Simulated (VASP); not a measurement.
A run of VASP 6.6.1 is set up as follows.

INCAR

```
  PREC = Accurate
  ENCUT = 520
  EDIFF = 1E-8
  ISMEAR = -1
  SIGMA = 0.05
  LREAL = F
  LASPH = T
  NELM = 120
  ALGO = Normal
  ISIF = 2
  LWAVE = F
  LCHARG = F
  GGA = PS
  LEFG = T
  NBANDS = 7
  GGA_COMPAT = F
```

The input KPOINTS:

```
regular mesh
0
Gamma
  15 15 15
```

The input POSCAR:

```
Be
1.0
    2.1729507032      0.0000000000      0.0000000000
    0.0000000000      2.1729507032      0.0000000000
    0.0000000000      0.0000000000      2.1729507032
Be
1
Direct
    0.0000000000      0.0000000000      0.0000000000
```

Potentials or basis: VASP PAW PBE potentials, release 64 (Be).

Run with:

```bash
$ cat potpaw_PBE.64/Be/POTCAR > POTCAR
$ mpirun -np 1 vasp_std > vasp.out
```

Task: Estimate the pressure.

Result: -0.6 GPa.

Task: Predict the band gap on the k mesh.

Result: Zero (band 1 reaches 9.66 eV, above the bottom of band 2 at 3.28 eV).

Caveat: without QUAD_EFG the Cq values of the log hold for a quadrupole moment of 1 mb, not for the nuclei; the PAW data sets were made with another functional, which shifts forces and pressure a little.

Cost: the VASP run behind this took 4.5 s (wall time) on one MPI rank of Intel Xeon Platinum 8259CL (Skylake/Cascade Lake). The host was shared, so the time is rough.
